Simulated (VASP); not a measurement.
CuO, 4 atoms in the cell. Symmetry: C2/c, No. 15, monoclinic system. The conventional cell has a = 4.683 Å, b = 3.421 Å, c = 5.129 Å, α = 90.00°, β = 99.57°, γ = 90.00°. Cu (site symmetry -1) has 4 O at 1.95 to 1.96 Å within 2.6 Å. O (site symmetry 2) has 6 Cu at 1.95 to 2.78 Å and 6 O at 2.63 to 2.90 Å within 2.9 Å. 

| Quantity | Value |
| --- | --- |
| Program | VASP 6.6.1 |
| Task | single point |
| Functional | PBEsol |
| Potentials or basis | VASP PAW PBE potentials, release 64 (Cu, O) |
| Cutoff | 600 eV |
| k mesh | 8 × 8 × 5 |
| Occupations | gaussian, width 0.05 eV |
| Spin | collinear spin, zero start |
| Starting moments | [0.0, 0.0, 0.0, 0.0] μB |
| Hubbard terms | Cu d U = 5.8 eV |
| Dipole correction | no |
| Further INCAR settings | ALGO = Normal; EDIFF = 1e-06; NBANDS = 29 |

Potentials or basis: VASP PAW PBE potentials, release 64 (Cu, O).

The run is started by

```bash
$ cat potpaw_PBE.64/Cu/POTCAR potpaw_PBE.64/O/POTCAR > POTCAR
$ mpirun -np 1 vasp_std > vasp.out
```

Hardware: 1 thread of Oxide Virtual Turin-like Processor (shared host).

Estimate the wall time of this run.

Wall time 3.9 min on 1 thread of Oxide Virtual Turin-like Processor (shared host), peak memory 0.28 GiB. Counts: scf iterations 14, k points 93.
